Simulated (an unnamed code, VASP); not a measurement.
Pt5Au: VASP beside the unnamed code

```
Pt Au
1.0
     2.80800    0.00000    0.00000
    -1.40400    2.43180    0.00000
     0.00000    0.00000   27.46360
Pt Au
5 1
Cartesian
  0.0000 0.8106 7.9961
  0.0000 2.4318 10.3115
  0.0000 0.8106 14.8703
  0.0000 2.4318 17.1521
  1.4040 1.6212 19.4675
  1.4040 1.6212 12.5933
```

Alike in both runs: task single point; functional PBE; k mesh 13 × 13 × 1; occupations fermi-dirac, width 0.08 eV; no spin polarisation.

|  | VASP | unnamed code |
| --- | --- | --- |
| version | VASP 6.6.1 | unnamed code |
| potentials or method | VASP PAW PBE potentials, release 64 (Pt, Au), cutoff 520 eV | all-electron LAPW, scalar-relativistic |

```tsv
	VASP	unnamed code	unnamed code less VASP
rms of the force components (eV/Å)	0.201	0.198	-0.0026
```

The unnamed code ran all-electron here, and VASP with PAW potentials.

Spin-orbit coupling is off throughout.

How long it took:

|  | VASP | unnamed code |
| --- | --- | --- |
| wall time | not given | 157 s |
| run on | 1 core | 2 threads |
| processor | Intel Xeon 8259CL | Intel Xeon Platinum 8488C (Sapphire Rapids) |
| launch command | `mpirun -np 1 vasp_std > vasp.out` | `dft run input.yaml --threads 2 --pin off --max-ram 4096MiB --backend cpu --events-out ev --progress --plain --runs-dir out` |

Each run was timed once on a host shared with other jobs, which can slow it. A run may also have computed things that aren't shown. The unnamed code was a development build. These times show the scale of the cost.
